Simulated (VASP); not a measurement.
# Sn (Im-3m) in VASP: notebook

Sn is run at these levels: PBE, LDA; tasks: single point, relaxation of cell and atoms.

Everything below comes from runs of VASP 6.6.1. Logs are shortened: lines on timing, memory, paths and dates and some standing lists are left out, and cuts for length are marked.

### Step 1. The cell of the first run

Symmetry: Im-3m, No. 229, cubic system. The conventional cell has a = 3.806 Å, b = 3.806 Å, c = 3.806 Å, α = 90.00°, β = 90.00°, γ = 90.00°. Within 4.3 Å of Sn (site symmetry m-3m) lie 14 Sn at 3.30 to 3.81 Å.

This isn't the form of Sn at room conditions, which is tetragonal (white tin).

### Step 2. Single point, PBE

INCAR reads:

```
ALGO     = Normal         # electronic algorithm
EDIFF    = 1E-7           # SCF threshold, eV
ENCUT    = 520            # plane-wave cutoff, eV
GGA      = PE             # functional
ISIF     = 2              # what is computed and relaxed
ISMEAR   = -1             # smearing method
LASPH    = T              # aspherical terms in the spheres
LCHARG   = F              # write CHGCAR
LREAL    = F              # projectors in reciprocal space
LWAVE    = F              # write WAVECAR
NBANDS   = 13             # bands
NELM     = 60             # most SCF steps
PREC     = Accurate       # precision mode
SIGMA    = 0.03           # smearing width, eV
```

KPOINTS reads:

```
k-points
0
Gamma
  15 15 15
```

POSCAR reads:

```
Sn
1.0
   -1.9031242745      1.9031242745      1.9031242745
    1.9031242745     -1.9031242745      1.9031242745
    1.9031242745      1.9031242745     -1.9031242745
Sn
1
Direct
    0.0000000000      0.0000000000      0.0000000000
```

Potentials or basis: VASP PAW PBE potentials, release 64 (Sn_d).

Command:

```sh
$ cat potpaw_PBE.64/Sn_d/POTCAR > POTCAR
$ mpirun -np 1 vasp_std > vasp.out
```

OUTCAR:

```text
EDIFF = 1E-7
   ENCUT = 520
   GGA = PE
   ISIF = 2
   ISMEAR = -1
   LASPH = T
   LREAL = F
   NELM = 60
   PREC = Accurate

 ion  position               nearest neighbor table
   1  0.000  0.000  0.000-

  LATTYP: Found a body centered cubic cell.
 ALAT       =     3.8062485490

  Lattice vectors:

 A1 = (  -1.9031242745,   1.9031242745,   1.9031242745)
 A2 = (   1.9031242745,  -1.9031242745,   1.9031242745)
 A3 = (   1.9031242745,   1.9031242745,  -1.9031242745)

Analysis of symmetry for initial positions (statically):
=====================================================================
 Subroutine PRICEL returns:
 Original cell was already a primitive cell.

 Routine SETGRP: Setting up the symmetry group for a
 body centered cubic supercell.

 Subroutine GETGRP returns: Found 48 space group operations
 (whereof 48 operations were pure point group operations)
 out of a pool of 48 trial point group operations.

The static configuration has the point symmetry O_h .

Analysis of symmetry for dynamics (positions and initial velocities):
=====================================================================
 Subroutine PRICEL returns:
 Original cell was already a primitive cell.

 Routine SETGRP: Setting up the symmetry group for a
 body centered cubic supercell.

 Subroutine GETGRP returns: Found 48 space group operations
 (whereof 48 operations were pure point group operations)
 out of a pool of 48 trial point group operations.

The dynamic configuration has the point symmetry O_h .

 Subroutine INISYM returns: Found 48 space group operations
 (whereof 48 operations are pure point group operations),
 and found     1 'primitive' translations

----------------------------------------------------------------------------------------

                                     Primitive cell

  volume of cell :      27.5716

  direct lattice vectors                    reciprocal lattice vectors
    -1.903124275  1.903124275  1.903124275     0.000000000  0.262725880  0.262725880
     1.903124275 -1.903124275  1.903124275     0.262725880  0.000000000  0.262725880
     1.903124275  1.903124275 -1.903124275     0.262725880  0.262725880  0.000000000

  length of vectors
     3.296307937  3.296307937  3.296307937     0.371550503  0.371550503  0.371550503

  position of ions in fractional coordinates (direct lattice)
     0.000000000  0.000000000  0.000000000

  ion indices of the primitive-cell ions
   primitive index   ion index
                 1           1

----------------------------------------------------------------------------------------

 KPOINTS: k-points

Automatic generation of k-mesh.
 Grid dimensions read from file:
 generate k-points for:   15   15   15

 Generating k-lattice:

  Cartesian coordinates                     Fractional coordinates (reciprocal lattice)
     0.000000000  0.017515059  0.017515059     0.066666667  0.000000000  0.000000000
     0.017515059  0.000000000  0.017515059     0.000000000  0.066666667  0.000000000
     0.017515059  0.017515059  0.000000000     0.000000000  0.000000000  0.066666667

  Length of vectors
     0.024770034  0.024770034  0.024770034

  Shift w.r.t. Gamma in fractional coordinates (k-lattice)
     0.000000000  0.000000000  0.000000000

 Subroutine IBZKPT returns following result:
 ===========================================

 Found    120 irreducible k-points:

 Following reciprocal coordinates:
            Coordinates               Weight
  0.000000  0.000000  0.000000      1.000000
  0.066667  0.000000  0.000000     12.000000
  0.133333  0.000000  0.000000     12.000000
  0.200000  0.000000  0.000000     12.000000
  0.266667  0.000000  0.000000     12.000000
  0.333333  0.000000  0.000000     12.000000
[... 16 lines left out ...]
  0.333333  0.200000  0.000000     48.000000
  0.400000  0.200000  0.000000     24.000000
 [... further k-points ...]
   k-points           NKPTS =    120   k-points in BZ     NKDIM =    120   number of bands    NBANDS=     13
   number of dos      NEDOS =    301   number of ions     NIONS =      1
   total plane-waves  NPLWV =  21952
   dimension x,y,z NGX =    28 NGY =   28 NGZ =   28
   dimension x,y,z NGXF=    56 NGYF=   56 NGZF=   56
   ions per type =               1
   NGX,Y,Z   is equivalent  to a cutoff of  14.12, 14.12, 14.12 a.u.
   NGXF,Y,Z  is equivalent  to a cutoff of  28.24, 28.24, 28.24 a.u.
 SYSTEM =  unknown system
   PREC   = accura    normal or accurate (medium, high low for compatibility)
   ISTART =      0    job   : 0-new  1-cont  2-samecut
   ICHARG =      2    charge: 1-file 2-atom 10-const
   ISPIN  =      1    spin polarized calculation?
   LNONCOLLINEAR =      F non collinear calculations
   LSORBIT =      F    spin-orbit coupling
   LASPH  =      T    aspherical Exc in radial PAW
   ENCUT  =  520.0 eV  38.22 Ry    6.18 a.u.   6.13  6.13  6.13*2*pi/ulx,y,z
   NELM   =     60;   NELMIN=  2; NELMDL= -5     # of ELM steps
   EDIFF  = 0.1E-06   stopping-criterion for ELM
   LREAL  =      F    real-space projection
   EDIFFG = 0.1E-05   stopping-criterion for IOM
   NSW    =      0    number of steps for IOM
   IBRION =     -1    ionic relax: 0-MD 1-quasi-New 2-CG
   NFREE  =      0    steps in history (QN), initial steepest desc. (CG)
   ISIF   =      2    stress and relaxation
   ISYM   =      2    0-nonsym 1-usesym 2-fastsym
   POTIM  = 0.5000    time-step for ionic-motion
   TEBEG  =    0.0;   TEEND  =   0.0 temperature during run
   PSTRESS=    0.0 pullay stress
   NELECT =      14.0000    total number of electrons
   NUPDOWN=      -1.0000    fix difference up-down
   EMIN   =  10.00;   EMAX   =-10.00  energy-range for DOS
   EFERMI =   0.00;   METHOD = LEGACY
   ISMEAR =    -1;   SIGMA  =   0.03  broadening in eV -4-tet -1-fermi 0-gaus
   EFERMI_NEDOS =   21; number of points for ismear=-14 and -15
   IALGO  =     38    algorithm
   IMIX   =      4    mixing-type and parameters
     AMIX     =   0.40;   BMIX     =  1.00
     AMIX_MAG =   1.60;   BMIX_MAG =  1.00
  volume/ion in A,a.u.               =      27.57       186.06
  Fermi-wavevector in a.u.,A,eV,Ry     =   1.306062  2.468099 23.208780  1.705797
  Thomas-Fermi vector in A             =   2.436889
   LORBIT       =      0    0 simple, 1 ext, 2 COOP (PROOUT), +10 PAW based schemes
   GGA     = PE    functional components
[... 5 lines left out ...]
 non-spin polarized calculation
  energy-cutoff  :      520.00
  volume of cell :       27.57
 maximum number of plane-waves:       767
 NGX is ok and might be reduce to    28
   NGX = 13   NGY = 13   NGZ = 13

 number of electron      13.9999996 magnetization

 Free energy of the ion-electron system (eV)
  ---------------------------------------------------
  ext. energy  EPLUGINS =         0.00000000
  ---------------------------------------------------
  free energy    TOTEN  =        -3.77166642 eV

  energy without entropy =       -3.76887727  energy(sigma->0) =       -3.77027184

 E-fermi :   7.9321     XC(G=0): -10.3013

 val. band max:        7.9267145088   @ k =   0.2667   0.0667   0.0000
 cond. band min:       7.9346286011   @ k =   0.2000   0.2000   0.2000
 fundamental gap:      0.0079140923
 Fermi energy:         7.9320806629

 k-point     1 :       0.0000    0.0000    0.0000
  band No.  band energies     occupation
      1     -13.6412      2.00000
      2     -13.6412      2.00000
      3     -13.6412      2.00000
      4     -13.5089      2.00000
      5     -13.5089      2.00000
      6      -3.0653      2.00000
      7      15.7546      0.00000
      8      15.7546      0.00000
      9      15.7546      0.00000
     10      20.0042      0.00000
     11      20.0042      0.00000
     12      20.0042      0.00000
     13      20.5450      0.00000

 k-point     2 :       0.0667    0.0000    0.0000
  band No.  band energies     occupation
      1     -13.6430      2.00000
      2     -13.6383      2.00000
      3     -13.6322      2.00000
      4     -13.5110      2.00000
      5     -13.5091      2.00000
      6      -2.9696      2.00000
      7      14.9140      0.00000
      8      15.3730      0.00000
      9      15.6310      0.00000
     10      18.9228      0.00000
     11      19.1886      0.00000
     12      19.7787      0.00000
     13      21.0616      0.00000

 k-point     3 :       0.1333    0.0000    0.0000
  band No.  band energies     occupation
      1     -13.6483      2.00000
      2     -13.6309      2.00000
      3     -13.6067      2.00000
      4     -13.5166      2.00000
      5     -13.5099      2.00000
      6      -2.6822      2.00000
      7      13.0593      0.00000
      8      14.5434      0.00000
      9      15.2775      0.00000
     10      17.9513      0.00000
     11      18.3107      0.00000
     12      19.6214      0.00000
     13      21.4338      0.00000

 k-point     4 :       0.2000    0.0000    0.0000
  band No.  band energies     occupation
      1     -13.6561      2.00000
      2     -13.6221      2.00000
      3     -13.5690      2.00000
      4     -13.5231      2.00000
      5     -13.5110      2.00000
      6      -2.2030      2.00000
      7      10.9539      0.00000
      8      13.6411      0.00000
      9      14.7792      0.00000
     10      17.2076      0.00000
     11      17.5796      0.00000
     12      19.8171      0.00000
     13      21.7758      0.00000

 k-point     5 :       0.2667    0.0000    0.0000
  band No.  band energies     occupation
      1     -13.6650      2.00000
      2     -13.6163      2.00000
      3     -13.5267      2.00000
      4     -13.5253      2.00000
      5     -13.5122      2.00000
      6      -1.5338      2.00000
      7       8.8792      0.00000
      8      12.8306      0.00000
      9      14.2601      0.00000
     10      16.6350      0.00000
     11      16.9990      0.00000
     12      20.3273      0.00000
     13      22.1983      0.00000
[... 257 lines left out ...]
 k-point    22 :       0.2667    0.2000   -0.0000
  band No.  band energies     occupation
      1     -13.6568      2.00000
      2     -13.5998      2.00000
      3     -13.5277      2.00000
      4     -13.5239      2.00000
      5     -13.4714      2.00000
      6       0.4170      2.00000
      7       6.4163      2.00000
      8       8.6057      0.00000
      9      12.4754      0.00000
     10      17.6921      0.00000
     11      18.9831      0.00000
     12      21.7022      0.00000
     13      23.7816      0.00000

 k-point    23 :       0.3333    0.2000    0.0000
  band No.  band energies     occupation
      1     -13.6588      2.00000
      2     -13.5946      2.00000
      3     -13.5279      2.00000
      4     -13.5195      2.00000
      5     -13.4622      2.00000
      6       1.4075      2.00000
      7       5.0295      2.00000
      8       8.1553      0.00117
      9      12.2265      0.00000
     10      17.5123      0.00000
     11      19.8644      0.00000
     12      21.5549      0.00000
     13      22.5926      0.00000

 k-point    24 :       0.4000    0.2000    0.0000
  band No.  band energies     occupation
      1     -13.6595      2.00000
      2     -13.5932      2.00000
      3     -13.5292      2.00000
      4     -13.5157      2.00000
      5     -13.4596      2.00000
      6       2.0138      2.00000
      7       4.2763      2.00000
      8       8.0176      0.10927
      9      12.1422      0.00000
     10      17.4472      0.00000
     11      20.5049      0.00000
     12      21.5918      0.00000
     13      21.7245      0.00000

 [... further k-points ...]

------------------------ aborting loop because EDIFF is reached ----------------------------------------

  FORCE on cell =-STRESS in cart. coord.  units (eV):
  Direction    XX          YY          ZZ          XY          YZ          ZX
  --------------------------------------------------------------------------------------
  -------------------------------------------------------------------------------------
  Total        0.0001189      0.0001189      0.0001189     -0.0000000     -0.0000000      0.0000000
  in kB        0.0069065      0.0069065      0.0069065     -0.0000000     -0.0000000      0.0000000
  external PRESSURE =       0.0069065 kB  Pullay stress =       0.0000000 kB

 VOLUME and BASIS-vectors are now :
 -----------------------------------------------------------------------------
  energy-cutoff  :      520.00
  volume of cell :       27.57
      direct lattice vectors                 reciprocal lattice vectors
    -1.903124275  1.903124275  1.903124275     0.000000000  0.262725880  0.262725880
     1.903124275 -1.903124275  1.903124275     0.262725880  0.000000000  0.262725880
     1.903124275  1.903124275 -1.903124275     0.262725880  0.262725880  0.000000000

 POSITION                                       TOTAL-FORCE (eV/Angst)
 -----------------------------------------------------------------------------------
      0.00000      0.00000      0.00000        -0.000000     -0.000000     -0.000000
 -----------------------------------------------------------------------------------
    total drift:                                0.000000     -0.000000      0.000000

  FREE ENERGIE OF THE ION-ELECTRON SYSTEM (eV)
  ---------------------------------------------------
  free  energy   TOTEN  =        -3.7716664174 eV

  energy  without entropy=       -3.7688772707  energy(sigma->0) =       -3.77027184
```

It took 69 s on 1 thread of AMD EPYC 7R43 (Zen 3), shared host; peak memory 0.13 GiB.

What came out:

| Property | Result |
| --- | --- |
| Free energy | -3.7717 eV |
| Pressure | 0.0 GPa |
| Band gap on the k mesh | zero (bands 7 and 8 overlap by 10.25 eV) |

Levels at points of the mesh, in eV from the Fermi level:
| k point | band 5 | band 6 | band 7 | band 8 | band 9 | band 10 |
| --- | --- | --- | --- | --- | --- | --- |
| (0.00, 0.00, 0.00) | -21.44 | -11.00 | 7.82 | 7.82 | 7.82 | 12.07 |

Caveat: spin-orbit coupling is left out, which moves the levels of the heavy elements.

### Step 3. Single point, LDA

INCAR reads:

```
PREC = Accurate ; ENCUT = 520
EDIFF = 1E-7 ; ISMEAR = -1
SIGMA = 0.03 ; LREAL = F
LASPH = T ; NELM = 100
ALGO = Normal ; ISIF = 2
LWAVE = F ; LCHARG = F
GGA = CA ; NBANDS = 13
```

KPOINTS reads:

```
Automatic mesh
0
Gamma
  15 15 15
```

POSCAR is that of step 2.

Potentials or basis: VASP PAW LDA potentials, release 64 (Sn_d).

Command:

```sh
$ cat potpaw_LDA.64/Sn_d/POTCAR > POTCAR
$ mpirun -np 1 vasp_std > vasp.out
```

It took 55 s on 1 thread of AMD EPYC 7R43 (Zen 3), shared host; peak memory 0.13 GiB.

The run converged. Its results:

```
Free energy            : -4.4116 eV
Pressure               : -4.0 GPa
Band gap on the k mesh : zero (bands 7 and 8 overlap by 10.09 eV)
```

Levels at points of the mesh, in eV from the Fermi level:
| k point | band 3 | band 4 | band 5 | band 6 | band 7 | band 8 | band 9 | band 10 | band 11 | band 12 |
| --- | --- | --- | --- | --- | --- | --- | --- | --- | --- | --- |
| (0.00, 0.00, 0.00) | -21.45 | -21.31 | -21.31 | -11.00 | 7.70 | 7.70 | 7.70 | 12.18 | 12.18 | 12.18 |

Caveat: the cell stands under tension; spin-orbit coupling is left out, which moves the levels of the heavy elements.

(Continued in part 2 of 2.)
